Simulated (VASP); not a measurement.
Wanted: the native input for a VASP 6.6.1 run.

- Task: single point
- Functional: r2SCAN
- Potentials or basis: VASP PAW PBE potentials, release 64 (Ni)
- Cutoff: 660 eV
- k mesh: 8 × 8 × 4
- Occupations: fermi-dirac, width 0.1 eV
- Spin: no spin polarisation
- Dipole correction: no
- Further INCAR settings: ALGO = Normal; EDIFF = 1e-06; NBANDS = 17

Ni:

```xyz
2
Lattice="2.4458 0.0000 0.0000 -1.2229 2.1182 0.0000 0.0000 0.0000 4.0343" Properties=species:S:1:pos:R:3 pbc="T T T"
Ni    0.0000    1.4121    1.0086
Ni    1.2229    0.7061    3.0258
```

The input as run:

POSCAR

```
Ni
1.0
    2.4458476567      0.0000000000      0.0000000000
   -1.2229238284      2.1181662045      0.0000000000
    0.0000000000      0.0000000000      4.0343469720
Ni
2
Direct
    0.3333333333      0.6666666667      0.2500000000
    0.6666666667      0.3333333333      0.7500000000
```

INCAR.step1

```
SYSTEM = Ni
PREC     = Accurate       ! precision mode
ENCUT    = 660            ! plane-wave cutoff, eV
ISMEAR   = -1             ! smearing method
SIGMA    = 0.1            ! smearing width, eV
LREAL    = .False.        ! projectors in reciprocal space
LASPH    = .True.         ! aspherical terms in the spheres
NELM     = 120            ! most SCF steps
NBANDS   = 17             ! bands
GGA      = PE             ! functional
ALGO     = Normal         ! electronic algorithm
EDIFF    = 1E-5           ! SCF threshold, eV
LWAVE    = .True.         ! write WAVECAR
LCHARG   = .False.        ! write CHGCAR
GGA_COMPAT= .False.
```

INCAR.step2

```
SYSTEM = Ni
PREC     = Accurate       ! precision mode
ENCUT    = 660            ! plane-wave cutoff, eV
EDIFF    = 1E-6           ! SCF threshold, eV
ISMEAR   = -1             ! smearing method
SIGMA    = 0.1            ! smearing width, eV
LREAL    = .False.        ! projectors in reciprocal space
LASPH    = .True.         ! aspherical terms in the spheres
NELM     = 120            ! most SCF steps
ALGO     = Normal         ! electronic algorithm
ISIF     = 2              ! what is computed and relaxed
LWAVE    = .False.        ! write WAVECAR
LCHARG   = .False.        ! write CHGCAR
METAGGA  = R2SCAN         ! meta-GGA
LMIXTAU  = .True.       
NBANDS   = 17             ! bands
ISTART   = 1            
GGA_COMPAT= .False.
```

KPOINTS

```
regular mesh
0
Gamma
  8 8 4
  0 0 0
```

Potentials or basis: VASP PAW PBE potentials, release 64 (Ni).

Launch:

```sh
$ cat potpaw_PBE.64/Ni/POTCAR > POTCAR
$ cp INCAR.step1 INCAR
$ mpirun -np 1 vasp_std > vasp.out
$ cp INCAR.step2 INCAR
$ mpirun -np 1 vasp_std > vasp.out
```

Results of the run:

* Pressure: 0.6 GPa
* Band gap on the k mesh: zero (band 10 reaches 9.67 eV, above the bottom of band 11 at 9.07 eV)

Caveat: the k points lie up to 0.39 Å⁻¹ apart; the PAW data sets were made with another functional, which shifts forces and pressure a little; the run has no spin polarisation.

It took 46 s on 1 thread of Intel(R) Xeon(R) Platinum 8375C CPU @ 2.90GHz (Ice Lake), on a shared host, peak memory 0.15 GiB.
